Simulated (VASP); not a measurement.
Input of a VASP 6.6.1 run:

INCAR

```
SYSTEM = GaAs
  PREC = Accurate
  ENCUT = 400
  EDIFF = 1E-8
  ISMEAR = 0
  SIGMA = 0.05
  LREAL = .False.
  LASPH = .True.
  NELM = 120
  ALGO = Normal
  ISIF = 2
  LWAVE = .False.
  LCHARG = .False.
  GGA = PE
  LEFG = .True.
  NBANDS = 16
  GGA_COMPAT = .False.
```

The input KPOINTS:

```
Automatic mesh
0
Gamma
  14 14 14
  0 0 0
```

Contents of POSCAR:

```
GaAs
1.0
    0.0000000000      2.8268500000      2.8268500000
    2.8268500000      0.0000000000      2.8268500000
    2.8268500000      2.8268500000      0.0000000000
Ga As
1 1
Direct
    0.0000000000      0.0000000000      0.0000000000
    0.2500000000      0.2500000000      0.2500000000
```

Potentials or basis: VASP PAW PBE potentials, release 64 (Ga_d, As).

Launch:

```bash
$ cat potpaw_PBE.64/Ga_d/POTCAR potpaw_PBE.64/As/POTCAR > POTCAR
$ mpirun -np 1 vasp_std > vasp.out
```

**Question.** Predict the band gap on the k mesh.

**Answer.** 0.52 eV.

**Question.** Predict the pressure.

**Answer.** 3.3 GPa.

Caveat: the cell stands under pressure; semilocal functionals underestimate gaps, and a narrow one can read as zero. A k mesh can miss the band edges.

Cost: the VASP run behind this (2 atoms in its input) needed 58 s of wall time on one MPI rank of Intel Xeon 8481C. The host was shared with other jobs.
